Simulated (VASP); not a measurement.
Here is a VASP 6.6.1 calculation.

The input INCAR:

```
SYSTEM = PbO
  PREC = Accurate
  ENCUT = 1000
  EDIFF = 1E-8
  ISMEAR = -1
  SIGMA = 0.03
  LREAL = .False.
  LASPH = .True.
  NELM = 120
  ALGO = Normal
  ISIF = 2
  LWAVE = .False.
  LCHARG = .False.
  LEFG = .True.
  NBANDS = 28
  GGA_COMPAT = .False.
```

File KPOINTS:

```
Automatic mesh
0
Gamma
  7 7 6
  0 0 0
```

File POSCAR:

```
PbO
1.0
    3.9744000000      0.0000000000      0.0000000000
    0.0000000000      3.9744000000      0.0000000000
    0.0000000000      0.0000000000      4.9215600000
Pb O
2 2
Direct
    0.0000000000      0.5000000000      0.2351000000
    0.5000000000      0.0000000000      0.7649000000
    0.0000000000      0.0000000000      0.0000000000
    0.5000000000      0.5000000000      0.0000000000
```

Potentials or basis: VASP PAW LDA potentials, release 64 (Pb_d, O_h).

Launch:

```console
$ cat potpaw_LDA.64/Pb_d/POTCAR potpaw_LDA.64/O_h/POTCAR > POTCAR
$ mpirun -np 1 vasp_std > vasp.out
```

(1) Estimate the pressure.

(2) Predict the band gap on the k mesh.

(3) Estimate the largest force.

Answers

(1) 0.0 GPa.

(2) 1.46 eV (least direct gap 2.22 eV).

(3) 0.252 eV/Å.

Caveat: the cell differs from its parent crystal (zz strain of -2 %); without QUAD_EFG the Cq values of the log hold for a quadrupole moment of 1 mb, not for the nuclei; spin-orbit coupling is left out, which moves the levels of the heavy elements.

Timing: the VASP run behind this (4 atoms in its input) needed 4.9 min (wall time) on one MPI rank of Intel Xeon Platinum 8259CL (Skylake/Cascade Lake). The host was shared with other jobs, which can slow a run.
